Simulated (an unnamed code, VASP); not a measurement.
# S in VASP and in the unnamed code

File INCAR:

```
  PREC = Accurate
  ENCUT = 600
  EDIFF = 1E-6
  ISMEAR = 0
  SIGMA = 0.1
  LREAL = False
  LASPH = True
  NELM = 60
  ALGO = Normal
  ISIF = 3
  LWAVE = False
  LCHARG = False
  GGA = PE
  IBRION = 2
  NSW = 90
  EDIFFG = -0.04
```

KPOINTS

```
Automatic mesh
0
Gamma
  6 6 4
```

The input POSCAR:

```
S
1.0
    2.6789616700      0.0000000000      0.0000000000
    0.0000000000      2.9497501400      0.0000000000
    0.0000000000      0.0000000000      3.7679419100
S
1
Direct
    0.5000000000      0.0000000000      0.0000000000
```

Input for the unnamed code:

```yaml
crystal:
  lattice:
    - [2.67896167, 0.0, 0.0]
    - [0.0, 2.94975014, 0.0]
    - [0.0, 0.0, 3.76794191]
  atoms:
    - { symbol: S, position: [0.5, 0.0, 0.0] }
basis:
  ecutwfc: 420
kpoints:
  mp_grid: { grid: [6, 6, 4] }
hamiltonian:
  xc: pbe
scf:
  occupations: { method: gaussian, width: 0.1 }
  lower_state_search: "off"
output:
  forces: true
  stress: true
  eigenvalues: true
relax:
  adjacent_minimum: "off"
  f_tol: 0.04
  max_steps: 70
  cell: { stress_tol: 0.4 }
```

Alike in both runs: task relaxation of cell and atoms; functional PBE; k mesh 6 × 6 × 4; occupations gaussian, width 0.1 eV; no spin polarisation.

```csv
,VASP,unnamed code
version,VASP 6.6.1,unnamed code
potentials or method,"VASP PAW PBE potentials, release 64 (S), cutoff 600 eV","scalar-relativistic, plane waves, PAW"
valence electrons in the cell,6,6
```

The unnamed code gave:

| Item | Value |
| --- | --- |
| gap on the k mesh at the Fermi level, each at its own relaxed structure (eV) | none |
| relaxed volume (Å³/atom) | 21.79 |
| relaxed cell length with the largest relative difference (Å) | 3.783 |

Task: Which values does VASP return?

Result: gap on the k mesh at the Fermi level, each at its own relaxed structure (eV): none; relaxed volume (Å³/atom): 21.53; relaxed cell length with the largest relative difference (Å): 3.744.

A gap of «none» marks a metal or a gap that the smearing closes.

The k mesh is coarse, so the values compare programs but aren't converged. Noted on VASP's run: the volume moved by over 15 %.

Cost of the runs:

|  | VASP | unnamed code |
| --- | --- | --- |
| wall time | not given | 12 s |
| run on | 1 core | 1 thread |
| processor | virtual AMD Turin | Arm Neoverse N1 |
| launch command | `mpirun -np 1 vasp_std > vasp.out` | `dft run input.yaml --threads 1 --pin off --max-ram 2560MiB --backend cpu --events-out ev --progress --plain --runs-dir out` |

Each run was timed once on a shared host, so it is rough. The unnamed code's time covers its whole relaxation, of 8 steps. The unnamed code was a development build.
